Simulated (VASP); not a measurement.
# YTe (I4mm) in VASP: a series of runs, part 2 of 2

VASP 6.6.1. Earlier steps stand in the parts before.

### 4 Single point, LDA (shortest bond scaled by 0.88)

Contents of INCAR:

```
  PREC = Accurate
  ENCUT = 500
  EDIFF = 1E-6
  ISMEAR = -1
  SIGMA = 0.05
  LREAL = F
  LASPH = T
  NELM = 120
  ALGO = Normal
  ISIF = 2
  LWAVE = F
  LCHARG = F
  GGA = CA
  NBANDS = 16
  GGA_COMPAT = F
```

Contents of KPOINTS:

```
regular mesh
0
Gamma
  9 9 9
```

Contents of POSCAR:

```
YTe
1.0
    0.0000000000      3.0400000000      3.0400000000
    3.0400000000      0.0000000000      3.0400000000
    3.0400000000      3.0400000000      0.0000000000
Y Te
1 1
Direct
    0.4700000000      0.4700000000      0.5300000000
    0.0300000000      0.0300000000     -0.0300000000
```

Potentials or basis: VASP PAW LDA potentials, release 64 (Y_sv, Te).

On the command line:

```bash
> cat potpaw_LDA.64/Y_sv/POTCAR potpaw_LDA.64/Te/POTCAR > POTCAR
> mpirun -np 1 vasp_std > vasp.out
```

OUTCAR:

```text
PREC = Accurate
   ENCUT = 500
   EDIFF = 1E-6
   ISMEAR = -1
   LREAL = F
   LASPH = T
   NELM = 120
   ISIF = 2
   GGA = CA

 ion  position               nearest neighbor table
   1  0.470  0.470  0.530-   2 2.68   2 3.06   2 3.06   2 3.06   2 3.06   2 3.40
   2  0.030  0.030  0.970-   1 2.68   1 3.06   1 3.06   1 3.06   1 3.06   1 3.40

  LATTYP: Found a face centered cubic cell.
 ALAT       =     6.0800000000

  Lattice vectors:

 A1 = (   0.0000000000,   3.0400000000,   3.0400000000)
 A2 = (   3.0400000000,   0.0000000000,   3.0400000000)
 A3 = (   3.0400000000,   3.0400000000,   0.0000000000)

Analysis of symmetry for initial positions (statically):
=====================================================================
 Subroutine PRICEL returns:
 Original cell was already a primitive cell.

 Routine SETGRP: Setting up the symmetry group for a
 face centered cubic supercell.

 Subroutine GETGRP returns: Found  8 space group operations
 (whereof  8 operations were pure point group operations)
 out of a pool of 48 trial point group operations.

The static configuration has the point symmetry C_4v.
[... 158 lines left out ...]
  energy without entropy =      -13.12617433  energy(sigma->0) =      -13.13090581

 E-fermi :   6.8380     XC(G=0): -10.1262

 val. band max:        6.8168576301   @ k =   0.0000   0.1111   0.1111
 cond. band min:       6.8422016642   @ k =   0.2222   0.0000   0.0000
 fundamental gap:      0.0253440340
 Fermi energy:         6.8379793716

 k-point     1 :       0.0000    0.0000    0.0000
  band No.  band energies     occupation
      1     -36.5105      2.00000
      2     -16.7342      2.00000
      3     -16.6285      2.00000
      4     -16.6285      2.00000
      5      -6.3719      2.00000
      6       4.2362      2.00000
[... 433 lines left out ...]
      3     -16.6617      2.00000
      4     -16.6551      2.00000
      5      -5.6762      2.00000
      6       1.7304      2.00000
[... 8 lines left out ...]
     15      13.6115      0.00000
     16      14.0408      0.00000

 [... further k-points ...]

------------------------ aborting loop because EDIFF is reached ----------------------------------------

  FORCE on cell =-STRESS in cart. coord.  units (eV):
  Direction    XX          YY          ZZ          XY          YZ          ZX
  --------------------------------------------------------------------------------------
  -------------------------------------------------------------------------------------
  Total       -0.8538460     -0.8538460      4.1928778      0.0000000      0.0000000      0.0000000
  in kB      -24.3466583    -24.3466583    119.5561821      0.0000000      0.0000000      0.0000000
  external PRESSURE =      23.6209552 kB  Pullay stress =       0.0000000 kB

 VOLUME and BASIS-vectors are now :
 -----------------------------------------------------------------------------
  energy-cutoff  :      500.00
  volume of cell :       56.19
      direct lattice vectors                 reciprocal lattice vectors
     0.000000000  3.040000000  3.040000000    -0.164473684  0.164473684  0.164473684
     3.040000000  0.000000000  3.040000000     0.164473684 -0.164473684  0.164473684
     3.040000000  3.040000000  0.000000000     0.164473684  0.164473684 -0.164473684

 POSITION                                       TOTAL-FORCE (eV/Angst)
 -----------------------------------------------------------------------------------
      3.04000      3.04000      2.85760         0.000000      0.000000      2.839594
      3.04000      3.04000      0.18240         0.000000      0.000000     -2.839594
 -----------------------------------------------------------------------------------
    total drift:                               -0.000000     -0.000000     -0.000819

  FREE ENERGIE OF THE ION-ELECTRON SYSTEM (eV)
  ---------------------------------------------------
  free  energy   TOTEN  =       -13.1356372946 eV

  energy  without entropy=      -13.1261743329  energy(sigma->0) =      -13.13090581
```

stdout:

```text
POSCAR found type information on POSCAR Y Te
 POSCAR found :  2 types and       2 ions
 scaLAPACK will be used
 LDA part: xc-table for (Slater(with rela. corr.)+CA(PZ))
 , standard interpolation
 POSCAR, INCAR and KPOINTS ok, starting setup
 FFT: planning ... GRIDC
 FFT: planning ... GRID_SOFT
 FFT: planning ... GRID
 WAVECAR not read
 entering main loop
```

Run time: 34 s. Hardware: 1 thread of Intel Xeon 8481C, shared host; peak memory 0.21 GiB.

Results:

```
Free energy            : -13.1356 eV
Pressure               : 2.4 GPa
Largest force          : 2.840 eV/Å
Band gap on the k mesh : zero (an odd number of electrons rules out a gap without spin polarisation)
```

Forces on the atoms (eV/Å):
```
Y    0.000  0.000  2.840
Te   0.000  0.000 -2.840
```

Levels at points of the mesh, in eV from the Fermi level:
| k point | band 6 | band 7 | band 8 | band 9 | band 10 | band 11 | band 12 | band 13 |
| --- | --- | --- | --- | --- | --- | --- | --- | --- |
| (0.00, 0.00, 0.00) | -2.60 | -2.57 | -2.57 | -0.13 | 0.38 | 0.38 | 0.48 | 1.25 |

Caveat: the cell differs from its parent crystal (shortest bond scaled by 0.88); the stress differs along the axes, from -2 to 12 GPa; spin-orbit coupling is left out, which moves the levels of the heavy elements; an odd number of electrons without spin polarisation forces a metal; a magnetic or distorted state may lie lower.

### 5 Single point, LDA (shortest bond scaled by 0.94)

Contents of INCAR:

```
SYSTEM = YTe
PREC     = Accurate       ! precision mode
ENCUT    = 500            ! plane-wave cutoff, eV
EDIFF    = 1E-6           ! SCF threshold, eV
ISMEAR   = -1             ! smearing method
SIGMA    = 0.05           ! smearing width, eV
LREAL    = .FALSE.        ! projectors in reciprocal space
LASPH    = .TRUE.         ! aspherical terms in the spheres
NELM     = 120            ! most SCF steps
ALGO     = Normal         ! electronic algorithm
ISIF     = 2              ! what is computed and relaxed
LWAVE    = .FALSE.        ! write WAVECAR
LCHARG   = .FALSE.        ! write CHGCAR
NBANDS   = 16             ! bands
GGA_COMPAT= .FALSE.
```

Contents of KPOINTS:

```
regular mesh
0
G
  9 9 9
  0 0 0
```

Contents of POSCAR:

```
YTe
1.0
    0.0000000000      3.0400000000      3.0400000000
    3.0400000000      0.0000000000      3.0400000000
    3.0400000000      3.0400000000      0.0000000000
Y Te
1 1
Direct
    0.4850000000      0.4850000000      0.5150000000
    0.0150000000      0.0150000000     -0.0150000000
```

On the command line:

```bash
> cat potpaw_LDA.64/Y_sv/POTCAR potpaw_LDA.64/Te/POTCAR > POTCAR
> mpirun -np 1 vasp_std > vasp.out
```

It took 38 s on 1 thread of Intel Xeon 8481C, shared host; peak memory 0.21 GiB.

Results (log left out):

```yaml
Free_energy: -13.4868 eV
Pressure: -0.7 GPa
Largest_force: 1.154 eV/Å
Band_gap_on_the_k_mesh: zero (an odd number of electrons rules out a gap without spin polarisation)
```

Forces in eV/Å, atoms in the order of the input:
```
Y    0.000  0.000  1.154
Te   0.000  0.000 -1.154
```

Stress tensor (GPa, compression positive):
```
-1.85  0.00  0.00
 0.00 -1.85  0.00
 0.00  0.00  1.67
```

Levels at points of the mesh, in eV from the Fermi level:
```csv
k point,band 5,band 6,band 7,band 8,band 9,band 10,band 11,band 12,band 13,band 14
"(0.00, 0.00, 0.00)",-13.24,-2.29,-2.27,-2.27,-0.23,-0.07,-0.07,0.39,0.64,1.51
```

Caveat: the cell differs from its parent crystal (shortest bond scaled by 0.94); spin-orbit coupling is left out, which moves the levels of the heavy elements; an odd number of electrons without spin polarisation forces a metal; a magnetic or distorted state may lie lower.

### 6 The runs side by side

| cell | gap on the mesh (eV) | pressure (GPa) | largest force (eV/Å) |
| --- | --- | --- | --- |
| as given, shortest bond scaled by 0.88 | none | 2.4 | 2.84 |
| as given, shortest bond scaled by 0.76 | none | 18.0 | 10.57 |
| as given, shortest bond scaled by 0.94 | none | -0.7 | 1.15 |

Alike in all rows: task single point; level LDA; potentials or basis VASP PAW LDA potentials, release 64 (Y_sv, Te); no spin polarisation; k mesh 9 × 9 × 9; cutoff (eV) 500; smearing fermi-dirac 0.05 eV.

Caveats: spin-orbit coupling is left out, which moves the levels of the heavy elements; an odd number of electrons without spin polarisation forces a metal; a magnetic or distorted state may lie lower; the stress differs along the axes, from -2 to 12 GPa (at least some runs); the stress differs along the axes, from -4 to 62 GPa (at least some runs).

Absolute energies hang on the potentials; compare differences alone.

The gap in the log of VASP goes by the Fermi energy; the results here count the filled bands.